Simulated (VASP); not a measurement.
A run of VASP 6.6.1 is set up as follows.

The input POSCAR:

```
SnO2
1.0
    0.0050669339      2.5385339043      2.5385339043
    2.5385339043      0.0050669339      2.5385339043
    2.5385339043      2.5385339043      0.0050669339
Sn O
1 2
Direct
    0.0000000000      0.0000000000      0.0000000000
    0.2500000000      0.2500000000      0.2500000000
    0.7500000000      0.7500000000      0.7500000000
```

The input INCAR.step1:

```
SYSTEM = SnO2
PREC = Accurate
ENCUT = 520
EDIFF = 1E-5
ISMEAR = 0
SIGMA = 0.01
LREAL = .False.
LASPH = .True.
NELM = 100
ALGO = Normal
ISIF = 2
LWAVE = .True.
LCHARG = .False.
GGA = PE
NBANDS = 20
KPAR = 2
```

The input INCAR.step2:

```
SYSTEM = SnO2
PREC = Accurate
ENCUT = 520
EDIFF = 1E-6
ISMEAR = 0
SIGMA = 0.01
LREAL = .False.
LASPH = .True.
NELM = 100
ALGO = Normal
ISIF = 2
LWAVE = .False.
LCHARG = .False.
GGA = PE
LHFCALC = .True.
HFSCREEN = 0.2079
PRECFOCK = Normal
ISTART = 1
NBANDS = 20
KPAR = 2
```

File KPOINTS:

```
Automatic mesh
0
Gamma
  6 6 6
  0 0 0
```

Potentials or basis: VASP PAW PBE potentials, release 64 (Sn_d, O).

Command:

```sh
$ cat potpaw_PBE.64/Sn_d/POTCAR potpaw_PBE.64/O/POTCAR > POTCAR
$ cp INCAR.step1 INCAR
$ mpirun -np 2 vasp_std > vasp.out
$ cp INCAR.step2 INCAR
$ mpirun -np 2 vasp_std > vasp.out
```

What does it give for the band gap on the k mesh?

1.66 eV (least direct gap 3.10 eV).

Estimate the largest force.

0.006 eV/Å.

Estimate the pressure.

-2.5 GPa.

Forces in eV/Å, atoms in the order of the input:
```
Sn   0.000  0.000  0.000
O   -0.003 -0.003 -0.003
O    0.003  0.003  0.003
```

Caveat: the cell differs from its parent crystal (strain along [111] +0.3%); the structure was generated, so it needn't be the stable form of SnO2; the PAW data sets were made with another functional, which shifts forces and pressure a little; spin-orbit coupling is left out, which moves the levels of the heavy elements. A k mesh can miss the band edges.

The HSE06 single point behind this (3 atoms in its input) took 35 min (wall time) on 2 MPI ranks of Intel Xeon 6975P-C (Granite Rapids). The host was shared with other jobs.
